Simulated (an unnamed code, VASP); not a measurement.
**TaMo2Au2 in VASP and in the unnamed code**

```
CELL_PARAMETERS angstrom
4.16528 0.00000 0.00000
-2.08264 3.60723 0.00000
0.00000 0.00000 6.89111
ATOMIC_POSITIONS crystal
Ta 0.00000 0.00000 0.00000
Mo 0.66667 0.33333 0.36427
Mo 0.33333 0.66667 0.63573
Au 0.66667 0.33333 0.72692
Au 0.33333 0.66667 0.27308
```

Change from the starting cell: species swapped into the LaAl2Ge2 type (P-3m1, No. 164).

Alike in both runs: task relaxation of cell and atoms; functional PBE; k mesh 6 × 6 × 4; occupations gaussian, width 0.1 eV; no spin polarisation.

|  | VASP | unnamed code |
| --- | --- | --- |
| version | VASP 6.6.1 | unnamed code |
| potentials or method | VASP PAW PBE potentials, release 64 (Ta_pv, Mo_sv, Au) | scalar-relativistic, plane waves, PAW |
| plane-wave cutoff (eV) | 600 | 420 |
| valence electrons in the cell | 61 | 79 |

```tsv
	VASP	unnamed code	unnamed code less VASP
gap on the k mesh at the Fermi level, each at its own relaxed structure (eV)	none	none	-
relaxed volume (Å³/atom)	19.01	17.55	-1.458
relaxed length of the cell vector where the two differ most in proportion (Å)	5.556	11.220	+5.6635
```

A gap of «none» marks a metal or a gap that the smearing closes. One of these differences is far larger than is usual between the two programs; its cause wasn't traced. VASP's potentials hold 61 valence electrons a cell and the unnamed code's 79, so a difference there can come from the potentials and not from the codes.

Neither program's run includes spin-orbit coupling.

Run times:

|  | VASP | unnamed code |
| --- | --- | --- |
| wall time | not given | 6.6 min |
| run on | 1 core | 1 thread |
| processor | AMD EPYC 9R45 (Zen 5) | Arm Neoverse N1 |
| launch command | `mpirun -np 1 vasp_std > vasp.out` | `dft run input.yaml --threads 1 --pin off --max-ram 2560MiB --backend cpu --events-out ev --progress --plain --runs-dir out` |

Each time is that of a single run on a host shared with other jobs, which can slow it. The unnamed code's time covers its whole relaxation, of 31 steps. The unnamed code was a development build.
